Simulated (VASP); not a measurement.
# Fe (P6_3/mmc) in VASP: a series of runs

Fe is run at these levels: PBE; tasks: single point.

Everything below comes from runs of VASP 6.6.1. Logs are shortened: lines on timing, memory, paths and dates and some standing lists are left out, and cuts for length are marked.

## 1. The cell of the first run

Symmetry: P6_3/mmc, No. 194, hexagonal system. Conventional cell: a = 2.451 Å, b = 2.451 Å, c = 7.889 Å, α = 90.00°, β = 90.00°, γ = 120.00°. Within 3.2 Å of Fe (site symmetry -3m) lie 12 Fe at 2.43 to 2.45 Å. Fe (site symmetry -6m2) has 12 Fe at 2.43 to 2.45 Å within 3.2 Å.

## 2. Single point, PBE

INCAR

```
PREC = Accurate
ENCUT = 520
EDIFF = 1E-6
ISMEAR = -1
SIGMA = 0.1
LREAL = F
LASPH = T
NELM = 80
ALGO = Normal
ISIF = 2
LWAVE = F
LCHARG = T
GGA = PE
LELF = T
LVHAR = T
NBANDS = 24
```

KPOINTS

```
Automatic mesh
0
Gamma
  14 14 4
```

POSCAR

```
Fe
1.0
    2.4510253733      0.0000000000      0.0000000000
   -1.2255126867      2.1226502386      0.0000000000
    0.0000000000      0.0000000000      7.8893909116
Fe
4
Direct
    1.0000000000      1.0000000000      0.0000000000
    0.0000000000      0.0000000000      0.5000000000
    0.3333333333      0.6666666667      0.2500000000
    0.6666666667      0.3333333333      0.7500000000
```

Potentials or basis: VASP PAW PBE potentials, release 64 (Fe).

The run is started by

```console
$ cat potpaw_PBE.64/Fe/POTCAR > POTCAR
$ mpirun -np 1 vasp_std > vasp.out
```

OUTCAR:

```text
PREC = Accurate
   ENCUT = 520
   EDIFF = 1E-6
   ISMEAR = -1
   LREAL = F
   LASPH = T
   NELM = 80
   ISIF = 2
   GGA = PE

 ion  position               nearest neighbor table
   1  0.000  0.000  0.000-   3 2.43   4 2.43   4 2.43   3 2.43   4 2.43   3 2.43
   2  0.000  0.000  0.500-   3 2.43   4 2.43   4 2.43   3 2.43   4 2.43   3 2.43
   3  0.333  0.667  0.250-   1 2.43   2 2.43   1 2.43   2 2.43   1 2.43   2 2.43
   4  0.667  0.333  0.750-   1 2.43   2 2.43   1 2.43   2 2.43   1 2.43   2 2.43

  LATTYP: Found a hexagonal cell.
 ALAT       =     2.4510253733
 C/A-ratio  =     3.2188124193

  Lattice vectors:

 A1 = (   2.4510253733,   0.0000000000,   0.0000000000)
 A2 = (  -1.2255126867,   2.1226502386,   0.0000000000)
 A3 = (   0.0000000000,   0.0000000000,   7.8893909116)

Analysis of symmetry for initial positions (statically):
=====================================================================
 Subroutine PRICEL returns:
 Original cell was already a primitive cell.

 Routine SETGRP: Setting up the symmetry group for a
 hexagonal supercell.

 Subroutine GETGRP returns: Found 24 space group operations
 (whereof 12 operations were pure point group operations)
 out of a pool of 24 trial point group operations.

The static configuration has the point symmetry D_3d.
 The point group associated with its full space group is D_6h.

Analysis of symmetry for dynamics (positions and initial velocities):
=====================================================================
 Subroutine PRICEL returns:
 Original cell was already a primitive cell.

 Routine SETGRP: Setting up the symmetry group for a
 hexagonal supercell.

 Subroutine GETGRP returns: Found 24 space group operations
 (whereof 12 operations were pure point group operations)
 out of a pool of 24 trial point group operations.

The dynamic configuration has the point symmetry D_3d.
 The point group associated with its full space group is D_6h.

 Subroutine INISYM returns: Found 24 space group operations
 (whereof 12 operations are pure point group operations),
 and found     1 'primitive' translations

----------------------------------------------------------------------------------------

                                     Primitive cell

  volume of cell :      41.0459

  direct lattice vectors                    reciprocal lattice vectors
     2.451025373  0.000000000  0.000000000     0.407992512  0.235554587  0.000000000
    -1.225512687  2.122650239  0.000000000     0.000000000  0.471109174  0.000000000
     0.000000000  0.000000000  7.889390912     0.000000000  0.000000000  0.126752497

  length of vectors
     2.451025373  2.451025373  7.889390912     0.471109174  0.471109174  0.126752497

  position of ions in fractional coordinates (direct lattice)
     0.000000000  0.000000000  0.000000000
     0.000000000  0.000000000  0.500000000
     0.333333333  0.666666667  0.250000000
     0.666666667  0.333333333  0.750000000

  ion indices of the primitive-cell ions
   primitive index   ion index
                 1           1
                 2           2
                 3           3
                 4           4

----------------------------------------------------------------------------------------

 KPOINTS: Automatic mesh

Automatic generation of k-mesh.
 Grid dimensions read from file:
 generate k-points for:   14   14    4

 Generating k-lattice:

  Cartesian coordinates                     Fractional coordinates (reciprocal lattice)
     0.029142322  0.016825328  0.000000000     0.071428571 -0.000000000  0.000000000
     0.000000000  0.033650655  0.000000000     0.000000000  0.071428571  0.000000000
     0.000000000  0.000000000  0.031688124     0.000000000  0.000000000  0.250000000

  Length of vectors
     0.033650655  0.033650655  0.031688124

  Shift w.r.t. Gamma in fractional coordinates (k-lattice)
     0.000000000  0.000000000  0.000000000

 Subroutine IBZKPT returns following result:
 ===========================================

 Found     72 irreducible k-points:

 Following reciprocal coordinates:
            Coordinates               Weight
  0.000000  0.000000  0.000000      1.000000
  0.071429  0.000000  0.000000      6.000000
  0.142857  0.000000  0.000000      6.000000
  0.214286 -0.000000  0.000000      6.000000
  0.285714  0.000000  0.000000      6.000000
  0.357143  0.000000  0.000000      6.000000
[... 16 lines left out ...]
  0.285714  0.285714  0.000000      6.000000
  0.357143  0.285714  0.000000      6.000000
 [... further k-points ...]
   k-points           NKPTS =     72   k-points in BZ     NKDIM =     72   number of bands    NBANDS=     24
   number of dos      NEDOS =    301   number of ions     NIONS =      4
   total plane-waves  NPLWV =  19440
   dimension x,y,z NGX =    18 NGY =   18 NGZ =   60
   dimension x,y,z NGXF=    36 NGYF=   36 NGZF=  120
   ions per type =               4
   NGX,Y,Z   is equivalent  to a cutoff of  12.21, 12.21, 12.64 a.u.
   NGXF,Y,Z  is equivalent  to a cutoff of  24.42, 24.42, 25.29 a.u.
 SYSTEM =  unknown system
   PREC   = accura    normal or accurate (medium, high low for compatibility)
   ISTART =      0    job   : 0-new  1-cont  2-samecut
   ICHARG =      2    charge: 1-file 2-atom 10-const
   ISPIN  =      1    spin polarized calculation?
   LNONCOLLINEAR =      F non collinear calculations
   LSORBIT =      F    spin-orbit coupling
   LASPH  =      T    aspherical Exc in radial PAW
   ENCUT  =  520.0 eV  38.22 Ry    6.18 a.u.   4.56  4.56 14.67*2*pi/ulx,y,z
   NELM   =     80;   NELMIN=  2; NELMDL= -5     # of ELM steps
   EDIFF  = 0.1E-05   stopping-criterion for ELM
   LREAL  =      F    real-space projection
   EDIFFG = 0.1E-04   stopping-criterion for IOM
   NSW    =      0    number of steps for IOM
   IBRION =     -1    ionic relax: 0-MD 1-quasi-New 2-CG
   NFREE  =      0    steps in history (QN), initial steepest desc. (CG)
   ISIF   =      2    stress and relaxation
   ISYM   =      2    0-nonsym 1-usesym 2-fastsym
   POTIM  = 0.5000    time-step for ionic-motion
   TEBEG  =    0.0;   TEEND  =   0.0 temperature during run
   PSTRESS=    0.0 pullay stress
   NELECT =      32.0000    total number of electrons
   NUPDOWN=      -1.0000    fix difference up-down
   EMIN   =  10.00;   EMAX   =-10.00  energy-range for DOS
   EFERMI =   0.00;   METHOD = LEGACY
   ISMEAR =    -1;   SIGMA  =   0.10  broadening in eV -4-tet -1-fermi 0-gaus
   EFERMI_NEDOS =   21; number of points for ismear=-14 and -15
   IALGO  =     38    algorithm
   IMIX   =      4    mixing-type and parameters
     AMIX     =   0.40;   BMIX     =  1.00
     AMIX_MAG =   1.60;   BMIX_MAG =  1.00
  volume/ion in A,a.u.               =      10.26        69.25
  Fermi-wavevector in a.u.,A,eV,Ry     =   1.506728  2.847303 30.888353  2.270230
  Thomas-Fermi vector in A             =   2.617408
   LORBIT       =      0    0 simple, 1 ext, 2 COOP (PROOUT), +10 PAW based schemes
   GGA     = PE    functional components
   LHFCALC =     F    Hartree Fock is set to
   AEXX    =    0.0000 exact exchange contribution
   IVDW    =     0    specifies the selected vdW correction
   LEPSILON=     F    determine dielectric tensor
   LRPA    =     F    only Hartree local field effects (RPA)
 non-spin polarized calculation
  energy-cutoff  :      520.00
  volume of cell :       41.05
 maximum number of plane-waves:      1128
   NGX =  9   NGY =  9   NGZ = 29

 number of electron      32.0000033 magnetization

 Free energy of the ion-electron system (eV)
  ---------------------------------------------------
  ext. energy  EPLUGINS =         0.00000000
  ---------------------------------------------------
  free energy    TOTEN  =       -32.50507900 eV

  energy without entropy =      -32.27776841  energy(sigma->0) =      -32.39142370

 E-fermi :   6.8127     XC(G=0): -13.7508

 val. band max:        6.8118238597   @ k =   0.5000   0.0000   0.2500
 cond. band min:       6.8227649420   @ k =   0.1429   0.0714   0.2500
 fundamental gap:      0.0109410822
 Fermi energy:         6.8127171124

 k-point     1 :       0.0000    0.0000    0.0000
  band No.  band energies     occupation
      1      -2.0467      2.00000
      2       0.3256      2.00000
      3       0.3326      2.00000
      4       1.9519      2.00000
      5       4.7000      2.00000
      6       4.7058      2.00000
[... 16 lines left out ...]
     23       7.6984      0.00028
     24       7.6984      0.00028

 k-point     2 :       0.0714    0.0000    0.0000
  band No.  band energies     occupation
      1      -1.8558      2.00000
      2       0.4880      2.00000
      3       0.4941      2.00000
      4       2.0837      2.00000
      5       4.5359      2.00000
      6       4.6235      2.00000
[... 16 lines left out ...]
     23       7.7124      0.00025
     24       8.7340      0.00000

 k-point     3 :       0.1429    0.0000    0.0000
  band No.  band energies     occupation
      1      -1.3003      2.00000
      2       0.9366      2.00000
      3       0.9401      2.00000
      4       2.4361      2.00000
      5       4.2252      2.00000
      6       4.4242      2.00000
[... 16 lines left out ...]
     23       7.7503      0.00017
     24      10.1619      0.00000

 k-point     4 :       0.2143   -0.0000    0.0000
  band No.  band energies     occupation
      1      -0.4385      2.00000
      2       1.5253      2.00000
      3       1.5270      2.00000
      4       2.8481      2.00000
      5       3.9619      2.00000
      6       4.0908      2.00000
[... 16 lines left out ...]
     23       7.7997      0.00010
     24      11.7255      0.00000

 k-point     5 :       0.2857    0.0000    0.0000
  band No.  band energies     occupation
      1       0.6021      2.00000
      2       1.9613      2.00000
      3       1.9662      2.00000
      4       2.9973      2.00000
      5       3.6966      2.00000
      6       3.8508      2.00000
[... 451 lines left out ...]
 k-point    22 :       0.3571    0.2143    0.0000
  band No.  band energies     occupation
      1       2.5948      2.00000
      2       2.7049      2.00000
      3       3.0735      2.00000
      4       3.4062      2.00000
      5       3.4311      2.00000
      6       3.5622      2.00000
[... 16 lines left out ...]
     23      11.9892      0.00000
     24      13.2504      0.00000

 k-point    23 :       0.2857    0.2857    0.0000
  band No.  band energies     occupation
      1       3.0102      2.00000
      2       3.0506      2.00000
      3       3.0586      2.00000
      4       3.2546      2.00000
      5       3.4111      2.00000
      6       3.5143      2.00000
[... 16 lines left out ...]
     23      12.4140      0.00000
     24      14.8108      0.00000

 k-point    24 :       0.3571    0.2857    0.0000
  band No.  band energies     occupation
      1       2.9902      2.00000
      2       3.1800      2.00000
      3       3.3156      2.00000
      4       3.3663      2.00000
      5       3.5237      2.00000
      6       3.6035      2.00000
[... 16 lines left out ...]
     23      13.6156      0.00000
     24      13.6830      0.00000

 [... further k-points ...]
[... 5 lines left out ...]
  --------------------------------------------------------------------------------------
  -------------------------------------------------------------------------------------
  Total       -0.1662914     -0.1662914     -0.1769263      0.0000000      0.0000000      0.0000000
  in kB       -6.4909874     -6.4909874     -6.9061077      0.0000000      0.0000000      0.0000000
  external PRESSURE =      -6.6293608 kB  Pullay stress =       0.0000000 kB

 VOLUME and BASIS-vectors are now :
 -----------------------------------------------------------------------------
  energy-cutoff  :      520.00
  volume of cell :       41.05
      direct lattice vectors                 reciprocal lattice vectors
     2.451025373  0.000000000  0.000000000     0.407992512  0.235554587  0.000000000
    -1.225512687  2.122650239  0.000000000     0.000000000  0.471109174  0.000000000
     0.000000000  0.000000000  7.889390912     0.000000000  0.000000000  0.126752497

 POSITION                                       TOTAL-FORCE (eV/Angst)
 -----------------------------------------------------------------------------------
      0.00000      0.00000      0.00000         0.000000      0.000000      0.000000
      0.00000      0.00000      3.94470        -0.000000      0.000000      0.000000
     -0.00000      1.41510      1.97235         0.000000     -0.000000     -0.000000
      1.22551      0.70755      5.91704        -0.000000      0.000000      0.000000
 -----------------------------------------------------------------------------------
    total drift:                                0.000000     -0.000000      0.000000

  FREE ENERGIE OF THE ION-ELECTRON SYSTEM (eV)
  ---------------------------------------------------
  free  energy   TOTEN  =       -32.5050789956 eV

  energy  without entropy=      -32.2777684142  energy(sigma->0) =      -32.39142370
```

Run time: 34 s. Hardware: 1 thread of Intel Xeon 6975P-C (Granite Rapids), shared host; peak memory 0.18 GiB.

What came out:

* Free energy: -32.5051 eV
* Pressure: -0.7 GPa
* Band gap on the k mesh: zero (band 16 reaches 7.72 eV, above the bottom of band 17 at 6.07 eV)

Caveat: the run has no spin polarisation.

## 3. Single point, PBE (volume scaled by 0.88)

INCAR

```
SYSTEM = Fe
PREC = Accurate
ENCUT = 520
EDIFF = 1E-6
ISMEAR = -1
SIGMA = 0.1
LREAL = .False.
LASPH = .True.
NELM = 80
ALGO = Normal
ISIF = 2
LWAVE = .False.
LCHARG = .False.
GGA = PE
NBANDS = 24
```

KPOINTS

```
Automatic mesh
0
Gamma
  17 17 5
  0 0 0
```

POSCAR

```
Fe
1.0
    2.3487783288      0.0000000000      0.0000000000
   -1.1743891644      2.0341017006      0.0000000000
    0.0000000000      0.0000000000      7.5602768548
Fe
4
Direct
    1.0000000000      1.0000000000      0.0000000000
    0.0000000000      0.0000000000      0.5000000000
    0.3333333333      0.6666666667      0.2500000000
    0.6666666667      0.3333333333      0.7500000000
```

Potentials or basis: VASP PAW PBE potentials, release 64 (Fe).

The run is started by

```console
$ cat potpaw_PBE.64/Fe/POTCAR > POTCAR
$ mpirun -np 1 vasp_std > vasp.out
```

Run time: 43 s. Hardware: 1 thread of Intel Xeon 6975P-C (Granite Rapids), shared host; peak memory 0.19 GiB.

It converged, with:

| Quantity | Value |
| --- | --- |
| Free energy | -31.8676 eV |
| Pressure | 47.6 GPa |
| Band gap on the k mesh | zero (band 16 reaches 9.46 eV, above the bottom of band 17 at 7.40 eV) |

Stress tensor (GPa, compression positive):
```
47.40  0.00  0.00
 0.00 47.40  0.00
 0.00  0.00 48.06
```

Levels at points of the mesh, in eV from the Fermi level:
| k point | band 14 | band 15 | band 16 | band 17 | band 18 | band 19 |
| --- | --- | --- | --- | --- | --- | --- |
| (0.00, 0.00, 0.00) | -1.58 | -1.58 | -0.56 | -0.56 | -0.02 | -0.02 |

Caveat: the run has no spin polarisation.

## 4. Single point, PBE (volume scaled by 0.92)

INCAR

```
PREC = Accurate
ENCUT = 520
EDIFF = 1E-7
ISMEAR = -1
SIGMA = 0.1
LREAL = False
LASPH = True
NELM = 100
ALGO = Normal
ISIF = 2
LWAVE = False
LCHARG = False
GGA = PE
NBANDS = 24
```

KPOINTS

```
Automatic mesh
0
Gamma
  17 17 5
```

POSCAR

```
Fe
1.0
    2.3838398909      0.0000000000      0.0000000000
   -1.1919199455      2.0644659040      0.0000000000
    0.0000000000      0.0000000000      7.6731334463
Fe
4
Direct
    1.0000000000      1.0000000000      0.0000000000
    0.0000000000      0.0000000000      0.5000000000
    0.3333333333      0.6666666667      0.2500000000
    0.6666666667      0.3333333333      0.7500000000
```

The run is started by

```console
$ cat potpaw_PBE.64/Fe/POTCAR > POTCAR
$ mpirun -np 1 vasp_std > vasp.out
```

Wall time 53 s (1 thread of Intel Xeon 6975P-C (Granite Rapids), shared host); peak memory 0.19 GiB.

The run converged. Its results:

```yaml
Free_energy: -32.2498 eV
Pressure: 27.8 GPa
Band_gap_on_the_k_mesh: zero (band 16 reaches 8.83 eV, above the bottom of band 17 at 6.90 eV)
```

Stress tensor (GPa, compression positive):
```
27.65  0.00  0.00
 0.00 27.65  0.00
 0.00  0.00 27.99
```

Levels at points of the mesh, in eV from the Fermi level:
| k point | band 13 | band 14 | band 15 | band 16 | band 17 | band 18 | band 19 | band 20 |
| --- | --- | --- | --- | --- | --- | --- | --- | --- |
| (0.00, 0.00, 0.00) | -1.56 | -1.48 | -1.48 | -0.52 | -0.52 | -0.02 | -0.02 | 0.35 |

Caveat: the run has no spin polarisation.

## 5. Single point, PBE (volume scaled by 0.96)

INCAR

```
SYSTEM = Fe
PREC = Accurate ; ENCUT = 520
EDIFF = 1E-6 ; ISMEAR = -1
SIGMA = 0.1 ; LREAL = .FALSE.
LASPH = .TRUE. ; NELM = 100
ALGO = Normal ; ISIF = 2
LWAVE = .FALSE. ; LCHARG = .TRUE.
GGA = PE ; LELF = .TRUE.
LVHAR = .TRUE. ; NBANDS = 24
```

KPOINTS

```
Automatic mesh
0
G
  17 17 5
  0 0 0
```

POSCAR

```
Fe
1.0
    2.4178993481      0.0000000000      0.0000000000
   -1.2089496741      2.0939622592      0.0000000000
    0.0000000000      0.0000000000      7.7827644502
Fe
4
Direct
    1.0000000000      1.0000000000      0.0000000000
    0.0000000000      0.0000000000      0.5000000000
    0.3333333333      0.6666666667      0.2500000000
    0.6666666667      0.3333333333      0.7500000000
```

The run is started by

```console
$ cat potpaw_PBE.64/Fe/POTCAR > POTCAR
$ mpirun -np 1 vasp_std > vasp.out
```

Wall time 49 s (1 thread of Intel Xeon 6975P-C (Granite Rapids), shared host); peak memory 0.2 GiB.

The run converged. Its results:

- Free energy: -32.4501 eV
- Pressure: 12.0 GPa
- Band gap on the k mesh: zero (band 16 reaches 8.25 eV, above the bottom of band 17 at 6.44 eV)

Stress tensor (GPa, compression positive):
```
11.94  0.00  0.00
 0.00 11.94  0.00
 0.00  0.00 12.04
```

Levels at points of the mesh, in eV from the Fermi level:
| k point | band 14 | band 15 | band 16 | band 17 | band 18 | band 19 |
| --- | --- | --- | --- | --- | --- | --- |
| (0.00, 0.00, 0.00) | -1.39 | -1.39 | -0.49 | -0.49 | -0.02 | -0.02 |

Caveat: the run has no spin polarisation.

## 6. Summary

| cell | k mesh | gap on the mesh (eV) | pressure (GPa) |
| --- | --- | --- | --- |
| a = 2.451, b = 2.451, c = 7.889 Å, angles 90.0, 90.0, 120.0°, 4 atoms | 14 × 14 × 4 | none | -0.7 |
| a = 2.349, b = 2.349, c = 7.560 Å, angles 90.0, 90.0, 120.0°, 4 atoms | 17 × 17 × 5 | none | 47.6 |
| a = 2.384, b = 2.384, c = 7.673 Å, angles 90.0, 90.0, 120.0°, 4 atoms | 17 × 17 × 5 | none | 27.8 |
| a = 2.418, b = 2.418, c = 7.783 Å, angles 90.0, 90.0, 120.0°, 4 atoms | 17 × 17 × 5 | none | 12.0 |

Alike in all rows: task single point; level PBE; potentials or basis VASP PAW PBE potentials, release 64 (Fe); no spin polarisation; cutoff (eV) 520; smearing fermi-dirac 0.1 eV.

Caveats: the run has no spin polarisation.

Total energies depend on the potentials used, so only differences within one code and one set of settings carry meaning.
